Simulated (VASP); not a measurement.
# CoPtO2 (R-3m) in VASP: single point with PBE

Aim: the single point of CoPtO2 with PBE.

Program: VASP 6.6.1. These are calculated values, not measurements. Logs are shortened: lines on timing, memory, paths and dates and some standing lists are left out, and cuts for length are marked.

## 1. The cell of the first run

The structure is trigonal, space group R-3m (No. 166). The conventional cell has a = 2.855 Å, b = 2.855 Å, c = 17.883 Å, α = 90.00°, β = 90.00°, γ = 120.00°. Within 2.5 Å of Co (site symmetry -3m) lie 6 O at 1.91 Å. Pt (site symmetry -3m) has 2 O at 2.01 Å within 2.7 Å. O (site symmetry 3m) has 3 Co at 1.91 Å and 1 Pt at 2.01 Å and 3 O at 2.55 Å within 2.6 Å.

## 2. Single point, PBE

INCAR reads:

```
  ALGO = Fast
  EDIFF = 1E-6
  ENCUT = 520
  GGA = PE
  ISIF = 2
  ISMEAR = 0
  LASPH = True
  LCHARG = False
  LREAL = False
  LWAVE = False
  NBANDS = 24
  NELM = 100
  PREC = Accurate
  SIGMA = 0.1
```

KPOINTS reads:

```
k-points
0
Gamma
  18 18 18
```

POSCAR reads:

```
CoPtO2
1.0
    1.4273949814      0.8241068767      5.9610846545
   -1.4273949814      0.8241068767      5.9610846545
    0.0000000000     -1.6482137535      5.9610846545
Co Pt O
1 1 2
Direct
    0.5000000000      0.5000000000      0.5000000000
    0.0000000000      0.0000000000      0.0000000000
    0.8876528271      0.8876528271      0.8876528271
    0.1123471729      0.1123471729      0.1123471729
```

Potentials or basis: VASP PAW PBE potentials, release 64 (Co, Pt, O).

The run is started by

```
$ cat potpaw_PBE.64/Co/POTCAR potpaw_PBE.64/Pt/POTCAR potpaw_PBE.64/O/POTCAR > POTCAR
$ mpirun -np 1 vasp_std > vasp.out
```

OUTCAR:

```text
EDIFF = 1E-6
   ENCUT = 520
   GGA = PE
   ISIF = 2
   ISMEAR = 0
   LASPH = True
   LREAL = False
   NELM = 100
   PREC = Accurate

 ion  position               nearest neighbor table
   1  0.500  0.500  0.500-   4 1.91   3 1.91   4 1.91   4 1.91   3 1.91   3 1.91
   2  0.000  0.000  0.000-   3 2.01   4 2.01
   3  0.888  0.888  0.888-   1 1.91   1 1.91   1 1.91   2 2.01
   4  0.112  0.112  0.112-   1 1.91   1 1.91   1 1.91   2 2.01

  LATTYP: Found a trigonal (rhomboedric) cell.
 ALAT       =     6.1847505071
 COS(alpha) =     0.8934695021

  Lattice vectors:

 A1 = (   1.4273949814,   0.8241068767,   5.9610846545)
 A2 = (  -1.4273949814,   0.8241068767,   5.9610846545)
 A3 = (   0.0000000000,  -1.6482137535,   5.9610846545)

Analysis of symmetry for initial positions (statically):
=====================================================================
 Subroutine PRICEL returns:
 Original cell was already a primitive cell.

 Routine SETGRP: Setting up the symmetry group for a
 trigonal (rhombohedral) supercell.

 Subroutine GETGRP returns: Found 12 space group operations
 (whereof 12 operations were pure point group operations)
 out of a pool of 12 trial point group operations.

The static configuration has the point symmetry D_3d.

Analysis of symmetry for dynamics (positions and initial velocities):
=====================================================================
 Subroutine PRICEL returns:
 Original cell was already a primitive cell.

 Routine SETGRP: Setting up the symmetry group for a
 trigonal (rhombohedral) supercell.

 Subroutine GETGRP returns: Found 12 space group operations
 (whereof 12 operations were pure point group operations)
 out of a pool of 12 trial point group operations.

The dynamic configuration has the point symmetry D_3d.

 Subroutine INISYM returns: Found 12 space group operations
 (whereof 12 operations are pure point group operations),
 and found     1 'primitive' translations

----------------------------------------------------------------------------------------

                                     Primitive cell

  volume of cell :      42.0731

  direct lattice vectors                    reciprocal lattice vectors
     1.427394981  0.824106877  5.961084654     0.350288467  0.202239141  0.055918235
    -1.427394981  0.824106877  5.961084654    -0.350288467  0.202239141  0.055918235
     0.000000000 -1.648213754  5.961084654     0.000000000 -0.404478282  0.055918235

  length of vectors
     6.184750507  6.184750507  6.184750507     0.408325274  0.408325274  0.408325274

  position of ions in fractional coordinates (direct lattice)
     0.500000000  0.500000000  0.500000000
     0.000000000  0.000000000  0.000000000
     0.887652827  0.887652827  0.887652827
     0.112347173  0.112347173  0.112347173

  ion indices of the primitive-cell ions
   primitive index   ion index
                 1           1
                 2           2
                 3           3
                 4           4

----------------------------------------------------------------------------------------

 KPOINTS: k-points

Automatic generation of k-mesh.
 Grid dimensions read from file:
 generate k-points for:   18   18   18

 Generating k-lattice:

  Cartesian coordinates                     Fractional coordinates (reciprocal lattice)
     0.019460470  0.011235508  0.003106569     0.055555556  0.000000000 -0.000000000
    -0.019460470  0.011235508  0.003106569     0.000000000  0.055555556 -0.000000000
     0.000000000 -0.022471016  0.003106569    -0.000000000 -0.000000000  0.055555556

  Length of vectors
     0.022684737  0.022684737  0.022684737

  Shift w.r.t. Gamma in fractional coordinates (k-lattice)
     0.000000000  0.000000000  0.000000000

 Subroutine IBZKPT returns following result:
 ===========================================

 Found    580 irreducible k-points:

 Following reciprocal coordinates:
            Coordinates               Weight
  0.000000  0.000000  0.000000      1.000000
  0.055556  0.000000  0.000000      6.000000
  0.111111  0.000000  0.000000      6.000000
  0.166667  0.000000  0.000000      6.000000
  0.222222  0.000000  0.000000      6.000000
  0.277778  0.000000  0.000000      6.000000
[... 16 lines left out ...]
 -0.277778  0.055556 -0.000000     12.000000
 -0.222222  0.055556 -0.000000     12.000000
 [... further k-points ...]
   k-points           NKPTS =    580   k-points in BZ     NKDIM =    580   number of bands    NBANDS=     24
   number of dos      NEDOS =    301   number of ions     NIONS =      4
   total plane-waves  NPLWV = 110592
   dimension x,y,z NGX =    48 NGY =   48 NGZ =   48
   dimension x,y,z NGXF=    96 NGYF=   96 NGZF=   96
   ions per type =               1   1   2
   NGX,Y,Z   is equivalent  to a cutoff of  12.90, 12.90, 12.90 a.u.
   NGXF,Y,Z  is equivalent  to a cutoff of  25.80, 25.80, 25.80 a.u.
 SYSTEM =  unknown system
   PREC   = accura    normal or accurate (medium, high low for compatibility)
   ISTART =      0    job   : 0-new  1-cont  2-samecut
   ICHARG =      2    charge: 1-file 2-atom 10-const
   ISPIN  =      1    spin polarized calculation?
   LNONCOLLINEAR =      F non collinear calculations
   LSORBIT =      F    spin-orbit coupling
   LASPH  =      T    aspherical Exc in radial PAW
   ENCUT  =  520.0 eV  38.22 Ry    6.18 a.u.  11.50 11.50 11.50*2*pi/ulx,y,z
   NELM   =    100;   NELMIN=  2; NELMDL= -5     # of ELM steps
   EDIFF  = 0.1E-05   stopping-criterion for ELM
   LREAL  =      F    real-space projection
   EDIFFG = 0.1E-04   stopping-criterion for IOM
   NSW    =      0    number of steps for IOM
   IBRION =     -1    ionic relax: 0-MD 1-quasi-New 2-CG
   NFREE  =      0    steps in history (QN), initial steepest desc. (CG)
   ISIF   =      2    stress and relaxation
   ISYM   =      2    0-nonsym 1-usesym 2-fastsym
   POTIM  = 0.5000    time-step for ionic-motion
   TEBEG  =    0.0;   TEEND  =   0.0 temperature during run
   PSTRESS=    0.0 pullay stress
   NELECT =      31.0000    total number of electrons
   NUPDOWN=      -1.0000    fix difference up-down
   EMIN   =  10.00;   EMAX   =-10.00  energy-range for DOS
   EFERMI =   0.00;   METHOD = LEGACY
   ISMEAR =     0;   SIGMA  =   0.10  broadening in eV -4-tet -1-fermi 0-gaus
   EFERMI_NEDOS =   21; number of points for ismear=-14 and -15
   IALGO  =     68    algorithm
   IMIX   =      4    mixing-type and parameters
     AMIX     =   0.40;   BMIX     =  1.00
     AMIX_MAG =   1.60;   BMIX_MAG =  1.00
  volume/ion in A,a.u.               =      10.52        70.98
  Fermi-wavevector in a.u.,A,eV,Ry     =   1.478634  2.794213 29.747208  2.186358
  Thomas-Fermi vector in A             =   2.592891
   LORBIT       =      0    0 simple, 1 ext, 2 COOP (PROOUT), +10 PAW based schemes
   GGA     = PE    functional components
   LHFCALC =     F    Hartree Fock is set to
   AEXX    =    0.0000 exact exchange contribution
   IVDW    =     0    specifies the selected vdW correction
   LEPSILON=     F    determine dielectric tensor
   LRPA    =     F    only Hartree local field effects (RPA)
 non-spin polarized calculation
 RMM-DIIS sequential band-by-band and
 Gauss-broadening in eV      SIGMA  =   0.10
  energy-cutoff  :      520.00
  volume of cell :       42.07
 maximum number of plane-waves:      1150
 NGX is ok and might be reduce to    48
   NGX = 23   NGY = 23   NGZ = 23

 number of electron      30.9999998 magnetization

 Free energy of the ion-electron system (eV)
  ---------------------------------------------------
  ext. energy  EPLUGINS =         0.00000000
  ---------------------------------------------------
  free energy    TOTEN  =       -26.45567404 eV

  energy without entropy =      -26.45204533  energy(sigma->0) =      -26.45385968

 E-fermi :   8.3001     XC(G=0): -12.5364

 val. band max:        8.2628821738   @ k =  -0.3333   0.5000   0.2778
 cond. band min:       8.3528586268   @ k =  -0.3333  -0.3333   0.1667
 fundamental gap:      0.0899764530
 Fermi energy:         8.3000805295

 k-point     1 :       0.0000    0.0000    0.0000
  band No.  band energies     occupation
      1     -13.0479      2.00000
      2     -11.2070      2.00000
      3      -1.0852      2.00000
      4       1.5453      2.00000
      5       1.9607      2.00000
      6       1.9607      2.00000
[... 16 lines left out ...]
     23      24.0002      0.00000
     24      25.5128      0.00000

 k-point     2 :       0.0556    0.0000    0.0000
  band No.  band energies     occupation
      1     -13.0136      2.00000
      2     -11.2043      2.00000
      3      -1.0402      2.00000
      4       1.6307      2.00000
      5       1.8532      2.00000
      6       1.9775      2.00000
[... 16 lines left out ...]
     23      24.0712      0.00000
     24      25.1060      0.00000

 k-point     3 :       0.1111    0.0000    0.0000
  band No.  band energies     occupation
      1     -12.9131      2.00000
      2     -11.1966      2.00000
      3      -0.9112      2.00000
      4       1.5992      2.00000
      5       1.8731      2.00000
      6       2.0261      2.00000
[... 16 lines left out ...]
     23      24.0839      0.00000
     24      24.2303      0.00000

 k-point     4 :       0.1667    0.0000    0.0000
  band No.  band energies     occupation
      1     -12.7541      2.00000
      2     -11.1864      2.00000
      3      -0.7148      2.00000
      4       1.3082      2.00000
      5       2.1013      2.00000
      6       2.1966      2.00000
[... 16 lines left out ...]
     23      23.2035      0.00000
     24      23.6281      0.00000

 k-point     5 :       0.2222    0.0000    0.0000
  band No.  band energies     occupation
      1     -12.5488      2.00000
      2     -11.1775      2.00000
      3      -0.4755      2.00000
      4       1.0400      2.00000
      5       2.1949      2.00000
      6       2.3636      2.00000
[... 451 lines left out ...]
 k-point    22 :      -0.3333    0.0556   -0.0000
  band No.  band energies     occupation
      1     -11.9558      2.00000
      2     -11.1801      2.00000
      3       0.0556      2.00000
      4       0.5452      2.00000
      5       1.6650      2.00000
      6       2.4070      2.00000
[... 16 lines left out ...]
     23      21.3152      0.00000
     24      22.7552      0.00000

 k-point    23 :      -0.2778    0.0556   -0.0000
  band No.  band energies     occupation
      1     -12.1870      2.00000
      2     -11.1632      2.00000
      3      -0.1298      2.00000
      4       0.7236      2.00000
      5       1.9095      2.00000
      6       2.3382      2.00000
[... 16 lines left out ...]
     23      21.4866      0.00000
     24      23.1856      0.00000

 k-point    24 :      -0.2222    0.0556   -0.0000
  band No.  band energies     occupation
      1     -12.4228      2.00000
      2     -11.1622      2.00000
      3      -0.3622      2.00000
      4       0.9195      2.00000
      5       2.1457      2.00000
      6       2.3561      2.00000
[... 16 lines left out ...]
     23      21.9551      0.00000
     24      22.4971      0.00000

 [... further k-points ...]
[... 5 lines left out ...]
  --------------------------------------------------------------------------------------
  -------------------------------------------------------------------------------------
  Total       -0.0139275     -0.0139275      0.0946888      0.0000000     -0.0000000      0.0000000
  in kB       -0.5303712     -0.5303712      3.6058260      0.0000000     -0.0000000      0.0000000
  external PRESSURE =       0.8483612 kB  Pullay stress =       0.0000000 kB

 VOLUME and BASIS-vectors are now :
 -----------------------------------------------------------------------------
  energy-cutoff  :      520.00
  volume of cell :       42.07
      direct lattice vectors                 reciprocal lattice vectors
     1.427394981  0.824106877  5.961084654     0.350288467  0.202239141  0.055918235
    -1.427394981  0.824106877  5.961084654    -0.350288467  0.202239141  0.055918235
     0.000000000 -1.648213754  5.961084654     0.000000000 -0.404478282  0.055918235

 POSITION                                       TOTAL-FORCE (eV/Angst)
 -----------------------------------------------------------------------------------
      0.00000     -0.00000      8.94163        -0.000000     -0.000000      0.000000
      0.00000      0.00000      0.00000         0.000000      0.000000      0.000000
      0.00000     -0.00000     15.87412         0.000000     -0.000000      0.018878
      0.00000     -0.00000      2.00913         0.000000      0.000000     -0.018878
 -----------------------------------------------------------------------------------
    total drift:                               -0.000000     -0.000000      0.000000

  FREE ENERGIE OF THE ION-ELECTRON SYSTEM (eV)
  ---------------------------------------------------
  free  energy   TOTEN  =       -26.4556740390 eV

  energy  without entropy=      -26.4520453307  energy(sigma->0) =      -26.45385968
```

It took 33 min on 1 thread of AMD EPYC 9R45 (Zen 5), shared host; peak memory 0.78 GiB.

Results:

```yaml
Free_energy: -26.4557 eV
Pressure: 0.1 GPa
Largest_force: 0.019 eV/Å
Band_gap_on_the_k_mesh: zero (an odd number of electrons rules out a gap without spin polarisation)
```

Forces in eV/Å, atoms in the order of the input:
```
Co   0.000  0.000  0.000
Pt   0.000  0.000  0.000
O    0.000  0.000  0.019
O    0.000  0.000 -0.019
```

Caveat: spin-orbit coupling is left out, which moves the levels of the heavy elements; an odd number of electrons without spin polarisation forces a metal; a magnetic or distorted state may lie lower; the run has no spin polarisation; semilocal functionals often make such compounds metallic where correlation or magnetic order opens a gap, which also shifts bond lengths. Spin polarisation is off, so any magnetic state and its effect on volume and gap are missing.
